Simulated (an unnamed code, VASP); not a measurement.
# Two plane-wave programs on Zr2B

File INCAR:

```
PREC = Accurate
ENCUT = 600
EDIFF = 1E-6
ISMEAR = 0
SIGMA = 0.1
LREAL = False
LASPH = True
NELM = 80
ALGO = Normal
ISIF = 3
LWAVE = False
LCHARG = False
GGA = PE
IBRION = 2
NSW = 90
EDIFFG = -0.04
```

File KPOINTS:

```
Automatic mesh
0
Gamma
  6 6 6
```

File POSCAR:

```
Zr2B
1.0
    0.0000000000      2.4525758700      2.4525758700
    2.4525758700      0.0000000000      2.4525758700
    2.4525758700      2.4525758700      0.0000000000
Zr B
2 1
Direct
    0.2500000000      0.2500000000      0.2500000000
    0.0000000000      0.0000000000      0.0000000000
    0.7500000000      0.7500000000      0.7500000000
```

Input for the unnamed code:

```yaml
crystal:
  lattice:
    - [0.0, 2.45257587, 2.45257587]
    - [2.45257587, 0.0, 2.45257587]
    - [2.45257587, 2.45257587, 0.0]
  atoms:
    - { symbol: Zr, position: [0.25, 0.25, 0.25] }
    - { symbol: Zr, position: [0.0, 0.0, 0.0] }
    - { symbol: B, position: [0.75, 0.75, 0.75] }
basis:
  ecutwfc: 420
kpoints:
  mp_grid: { grid: [6, 6, 6] }
hamiltonian:
  xc: pbe
scf:
  occupations: { method: gaussian, width: 0.1 }
  lower_state_search: "off"
output:
  forces: true
  stress: true
  eigenvalues: true
relax:
  adjacent_minimum: "off"
  f_tol: 0.04
  max_steps: 70
  cell: { stress_tol: 0.4 }
```

Alike in both runs: task relaxation of cell and atoms; functional PBE; k mesh 6 × 6 × 6; occupations gaussian, width 0.1 eV; no spin polarisation.

```csv
,VASP,unnamed code
version,VASP 6.6.1,unnamed code
potentials or method,"VASP PAW PBE potentials, release 64 (Zr_sv, B), cutoff 600 eV","scalar-relativistic, plane waves, PAW"
valence electrons in the cell,27,27
```

The unnamed code gave:

```
gap on the k mesh at the Fermi level, each at its own relaxed structure (eV) : none
relaxed volume (Å³/atom)                                                     : 18.91
relaxed cell length with the largest relative difference (Å)                 : 4.313
```

Q: Estimate VASP's values.

A: gap on the k mesh at the Fermi level, each at its own relaxed structure (eV): none; relaxed volume (Å³/atom): 18.80; relaxed cell length with the largest relative difference (Å): 4.304.

A gap of «none» marks a metal or a gap that the smearing closes.

The k mesh is coarse, so the values compare programs but aren't converged. Noted on VASP's run: the volume moved by over 15 %.

How long it took:

|  | unnamed code | VASP |
| --- | --- | --- |
| wall time | 28 s | not given |
| run on | 1 thread | 1 core |
| processor | Intel Xeon Platinum 8259CL (Skylake/Cascade Lake) | Intel Xeon 6975P-C (Granite Rapids) |
| launch command | `dft run input.yaml --threads 1 --pin off --max-ram 2560MiB --backend cpu --events-out ev --progress --plain --runs-dir out` | `mpirun -np 1 vasp_std > vasp.out` |

Each run was timed once on a host shared with other jobs, which can slow it. The unnamed code's time covers its whole relaxation, of 10 steps. The unnamed code was a development build.
